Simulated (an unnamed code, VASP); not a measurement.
**Cs2CdSi in VASP and in the unnamed code**

The input INCAR:

```
ALGO = Normal ; EDIFF = 1E-6
ENCUT = 520 ; GGA = PE
ISIF = 2 ; ISMEAR = 0
LASPH = T ; LCHARG = T
LELF = T ; LREAL = F
LVHAR = T ; LWAVE = F
NBANDS = 25 ; NELM = 80
PREC = Accurate ; SIGMA = 0.1
```

KPOINTS

```
k-points
0
Gamma
  4 4 4
```

POSCAR

```
Cs2CdSi
1.0
    6.3580747400      0.0000000000      0.0000000000
    0.0000000000      6.3580747400      0.0000000000
    0.0000000000      0.0000000000      4.1414276700
Cs Cd Si
2 1 1
Direct
    0.0000000000      0.5000000000      0.5000000000
    0.5000000000      0.0000000000      0.5000000000
    0.5000000000      0.5000000000      0.5000000000
    0.0000000000      0.0000000000      0.0000000000
```

Input for the unnamed code:

```yaml
crystal:
  lattice:
    - [6.35807474, 0.0, 0.0]
    - [0.0, 6.35807474, 0.0]
    - [0.0, 0.0, 4.14142767]
  atoms:
    - { symbol: Cs, position: [0.0, 0.5, 0.5] }
    - { symbol: Cs, position: [0.5, 0.0, 0.5] }
    - { symbol: Cd, position: [0.5, 0.5, 0.5] }
    - { symbol: Si, position: [0.0, 0.0, 0.0] }
basis:
  ecutwfc: 420
kpoints:
  mp_grid: { grid: [4, 4, 4] }
hamiltonian:
  xc: pbe
scf:
  occupations: { method: gaussian, width: 0.1 }
  lower_state_search: "off"
output:
  forces: true
  stress: true
  eigenvalues: true
```

Alike in both runs: task single point; functional PBE; k mesh 4 × 4 × 4; occupations gaussian, width 0.1 eV; no spin polarisation.

|  | VASP | unnamed code |
| --- | --- | --- |
| version | VASP 6.6.1 | unnamed code |
| potentials or method | VASP PAW PBE potentials, release 64 (Cs_sv, Cd, Si) | scalar-relativistic, plane waves, PAW |
| plane-wave cutoff (eV) | 520 | 420 |
| valence electrons in the cell | 34 | 42 |

The unnamed code gave:

* gap on the k mesh at the Fermi level (eV): none
* pressure (GPa): 2.7
* traceless stress, the component that is largest in VASP (GPa): -4.25

Problem. Which values does VASP return?

Solution. gap on the k mesh at the Fermi level (eV): none; pressure (GPa): 2.7; traceless stress, the component that is largest in VASP (GPa): -4.29.

A gap of «none» marks a metal or a gap that the smearing closes. VASP's potentials hold 34 valence electrons a cell and the unnamed code's 42, so a difference there can come from the potentials and not from the codes.

The k mesh is coarse, so the values compare programs but aren't converged. Spin-orbit coupling is off throughout.

Time and hardware:

- unnamed code: 5.2 s of wall time on 1 thread of an Arm Neoverse V2, started by `dft run input.yaml --threads 1 --pin off --max-ram 2048MiB --backend cpu --events-out ev --progress --plain --runs-dir out`.

Each run was timed once on a shared host, so it is rough. A time includes anything else that the run computed. The unnamed code was a development build.
